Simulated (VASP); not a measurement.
Input of a VASP 6.6.1 run:

INCAR

```
PREC = Accurate
ENCUT = 500
EDIFF = 1E-6
ISMEAR = 0
SIGMA = 0.15
LREAL = F
LASPH = T
NELM = 120
ALGO = Normal
ISIF = 2
LWAVE = F
LCHARG = F
GGA = PE
NBANDS = 34
GGA_COMPAT = F
```

Contents of KPOINTS:

```
regular mesh
0
Gamma
  3 3 2
```

POSCAR

```
Ga2SeS3
1.0
    3.5933506289      0.0000000000      0.0000000000
    0.0000000000      3.5933506289      0.0000000000
    0.0000000000      0.0000000000      9.7360082165
Ga Se S
2 1 3
Direct
    0.5000000000      0.5000000000      0.3616289075
    0.0000000000      0.0000000000      0.6055239456
    0.5000000000      0.5000000000      0.6493727721
    0.5000000000      0.0000000000      1.0148988187
    0.0000000000      0.5000000000      1.0148988187
    0.0000000000      0.0000000000      0.3536767674
```

Potentials or basis: VASP PAW PBE potentials, release 64 (Ga_d, Se, S).

Launch:

```sh
$ cat potpaw_PBE.64/Ga_d/POTCAR potpaw_PBE.64/Se/POTCAR potpaw_PBE.64/S/POTCAR > POTCAR
$ mpirun -np 1 vasp_std > vasp.out
```

Task: What does it give for the largest force?

Result: 0.059 eV/Å.

Task: Estimate the band gap on the k mesh.

Result: Zero (bands 25 and 26 overlap by 0.02 eV).

Stress tensor (GPa, compression positive):
```
-0.13  0.00  0.00
 0.00 -0.13  0.00
 0.00  0.00  0.83
```

Caveat: the k points lie up to 0.58 Å⁻¹ apart; this functional lacks dispersion, which binds layers or chains, so the pressure and a relaxed spacing across them are unreliable.

Run time: the PBE single point behind this (6 atoms in its input) took 35 s of wall time on one MPI rank of Intel Xeon 8481C. The host was shared with other jobs.
